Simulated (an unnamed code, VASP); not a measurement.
**Al5Cu in VASP and in the unnamed code**

INCAR

```
SYSTEM = Al5Cu
  PREC = Accurate
  ENCUT = 520
  EDIFF = 1E-6
  ISMEAR = 0
  SIGMA = 0.2
  LREAL = .FALSE.
  LASPH = .TRUE.
  NELM = 60
  ALGO = Fast
  ISIF = 2
  LWAVE = .FALSE.
  LCHARG = .FALSE.
  GGA = PE
  NBANDS = 38
```

The input KPOINTS:

```
regular mesh
0
G
  8 4 2
  0 0 0
```

Contents of POSCAR:

```
Al5Cu
1.0
    1.4176369180     -2.4554191687      0.0000000000
   -4.2529107541     -2.4554191687      0.0000000000
    0.0000000000      0.0000000000    -13.5161159000
Al Cu
10 2
Direct
    0.5000000000      0.8333333333      0.3496040000
    1.0000000000      0.3333333333      0.3496040000
    0.5000000000      0.8333333333      0.0000000000
    1.0000000000      0.3333333333      0.0000000000
    0.5000000000      0.8333333333      0.6503960000
    1.0000000000      0.3333333333      0.6503960000
    1.0000000000      0.6666666667      0.1754680000
    0.5000000000      0.1666666667      0.1754680000
    1.0000000000      0.6666666667      0.8245320000
    0.5000000000      0.1666666667      0.8245320000
    1.0000000000      0.6666666667      0.5000000000
    0.5000000000      0.1666666667      0.5000000000
```

Input for the unnamed code:

```yaml
crystal:
  lattice:
    - [1.417636918, -2.4554191687, 0.0]
    - [-4.2529107541, -2.4554191687, 0.0]
    - [0.0, 0.0, -13.5161159]
  atoms:
    - { symbol: Al, position: [0.5, 0.8333333333, 0.349604] }
    - { symbol: Al, position: [1.0, 0.3333333333, 0.349604] }
    - { symbol: Al, position: [0.5, 0.8333333333, 0.0] }
    - { symbol: Al, position: [1.0, 0.3333333333, 0.0] }
    - { symbol: Al, position: [0.5, 0.8333333333, 0.650396] }
    - { symbol: Al, position: [1.0, 0.3333333333, 0.650396] }
    - { symbol: Al, position: [1.0, 0.6666666667, 0.175468] }
    - { symbol: Al, position: [0.5, 0.1666666667, 0.175468] }
    - { symbol: Al, position: [1.0, 0.6666666667, 0.824532] }
    - { symbol: Al, position: [0.5, 0.1666666667, 0.824532] }
    - { symbol: Cu, position: [1.0, 0.6666666667, 0.5] }
    - { symbol: Cu, position: [0.5, 0.1666666667, 0.5] }
basis:
  ecutwfc: 420
kpoints:
  mp_grid: { grid: [8, 4, 2] }
hamiltonian:
  xc: pbe
scf:
  occupations: { method: gaussian, width: 0.2 }
  lower_state_search: "off"
output:
  forces: true
  stress: true
  eigenvalues: true
```

Alike in both runs: task single point; functional PBE; k mesh 8 × 4 × 2; occupations gaussian, width 0.2 eV; no spin polarisation.

|  | VASP | unnamed code |
| --- | --- | --- |
| version | VASP 6.6.1 | unnamed code |
| potentials or method | VASP PAW PBE potentials, release 64 (Al, Cu), cutoff 520 eV | scalar-relativistic, plane waves, PAW |
| valence electrons in the cell | 52 | 68 |

The unnamed code gave:

* gap on the k mesh at the Fermi level (eV): none
* pressure (GPa): 0.3
* traceless stress, the component that is largest in VASP (GPa): -1.55
* rms of the force components (eV/Å): 0.030

Q: What did VASP give for the same quantities?

A: gap on the k mesh at the Fermi level (eV): none; pressure (GPa): 0.3; traceless stress, the component that is largest in VASP (GPa): -1.52; rms of the force components (eV/Å): 0.036.

Atom by atom the forces differ by 0.006 eV/Å (rms over components). A gap of «none» marks a metal or a gap that the smearing closes. VASP's potentials hold 52 valence electrons a cell and the unnamed code's 68, so a difference there can come from the potentials and not from the codes.

Run times:

|  | VASP | unnamed code |
| --- | --- | --- |
| wall time | not given | 4.6 s |
| run on | 1 core | 4 threads |
| processor | Intel Xeon Platinum 8259CL (Skylake/Cascade Lake) | Arm Neoverse V2 |
| launch command | `mpirun -np 1 vasp_std > vasp.out` | `dft run input.yaml --threads 4 --pin off --max-ram 8192MiB --backend cpu --events-out ev --progress --plain --runs-dir out` |

Each run was timed once on a host shared with other jobs, which can slow it. A run may also have computed things that aren't shown. The unnamed code was a development build. These times show the scale of the cost.
